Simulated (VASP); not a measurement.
**MnSn3: single point with PBE**

The system is MnSn3.

```
CELL_PARAMETERS angstrom
0.00000 3.66844 3.66844
3.66844 0.00000 3.66844
3.66844 3.66844 0.00000
ATOMIC_POSITIONS crystal
Sn 0.25000 0.25000 0.25000
Sn 0.75000 0.75000 0.75000
Sn 0.50000 0.50000 0.50000
Mn 0.00000 0.00000 0.00000
```

```
Program             : VASP 6.6.1
Task                : single point
Functional          : PBE
Potentials or basis : VASP PAW PBE potentials, release 64 (Sn_d, Mn_pv)
Cutoff              : 520 eV
k mesh              : 10 × 10 × 10
Occupations         : gaussian, width 0.1 eV
Spin                : no spin polarisation
```

```yaml
Pressure: -6.5 GPa
Band_gap_on_the_k_mesh: zero (an odd number of electrons rules out a gap without spin polarisation)
```

Levels at points of the mesh, in eV from the Fermi level:
```
           k point  band 24  band 25  band 26  band 27  band 28  band 29  band 30  band 31
(0.00, 0.00, 0.00)    -1.97    -0.71    -0.71    -0.71    -0.28    -0.28     1.37     1.37
(0.50, 0.00, 0.00)    -1.54    -0.68    -0.68    -0.30    -0.30     0.59     0.72     0.72
(0.50, 0.50, 0.00)    -2.31    -0.35    -0.35    -0.15     0.08     0.41     3.46     3.84
```

It took 4.2 min on 1 thread of Intel(R) Xeon(R) Platinum 8375C CPU @ 2.90GHz (Ice Lake), with other jobs on the host, peak memory 0.33 GiB.

Caveat: the cell stands under tension; spin-orbit coupling is left out, which moves the levels of the heavy elements; the run has no spin polarisation. Spin polarisation is off, so any magnetic state and its effect on volume and gap are missing.
